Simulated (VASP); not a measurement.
A run of VASP 6.6.1 is set up as follows.

File INCAR:

```
SYSTEM = Ti9S
PREC = Accurate
ENCUT = 520
EDIFF = 1E-7
ISMEAR = 0
SIGMA = 0.1
LREAL = .FALSE.
LASPH = .TRUE.
NELM = 100
ALGO = Normal
ISIF = 2
LWAVE = .FALSE.
LCHARG = .FALSE.
LDIPOL = .TRUE.
IDIPOL = 3
DIPOL = 0.5 0.5 0.333
GGA = PE
NBANDS = 68
```

The input KPOINTS:

```
Automatic mesh
0
G
  9 4 1
  0 0 0
```

Contents of POSCAR:

```
Ti9S
1.0
    2.8319727881      0.0000000000      0.0000000000
    0.0000000000      7.9316622551      0.0000000000
    0.0000000000      0.0000000000     19.9268841162
Ti S
9 1
Direct
    0.0000000000      0.5000000000      0.2007338416
    0.5000000000      0.1666666667      0.2007338416
    0.5000000000      0.8333333333      0.2007338416
    0.0000000000      0.0000000000      0.3122110455
    0.5000000000      0.6684928875      0.3108725352
    0.5000000000      0.3315071125      0.3108725352
    0.0000000000      0.5000000000      0.4177589340
    0.5000000000      0.1666364294      0.4228902054
    0.5000000000      0.8333635706      0.4228902054
    0.5000000000      0.1666364294      0.5342610804
```

Potentials or basis: VASP PAW PBE potentials, release 64 (Ti_sv, S).

Command:

```bash
$ cat potpaw_PBE.64/Ti_sv/POTCAR potpaw_PBE.64/S/POTCAR > POTCAR
$ mpirun -np 1 vasp_std > vasp.out
```

**Question.** Estimate the band gap on the k mesh.

**Answer.** Zero (bands 57 and 58 overlap by 0.26 eV).

**Question.** What does it give for the largest force?

**Answer.** 0.486 eV/Å.

Forces on the atoms (eV/Å):
```
Ti   0.000 -0.003  0.249
Ti   0.000  0.007 -0.019
Ti   0.000 -0.034 -0.085
Ti   0.000 -0.281 -0.330
Ti   0.000 -0.179 -0.236
Ti   0.000  0.296 -0.264
Ti   0.000  0.143  0.093
Ti   0.000  0.442  0.202
Ti   0.000 -0.173  0.393
S    0.000 -0.219 -0.004
```

Run time: the PBE single point behind this (10 atoms in its input) took 44 min of wall time on one MPI rank of AMD EPYC 7R13. The host was shared with other jobs.
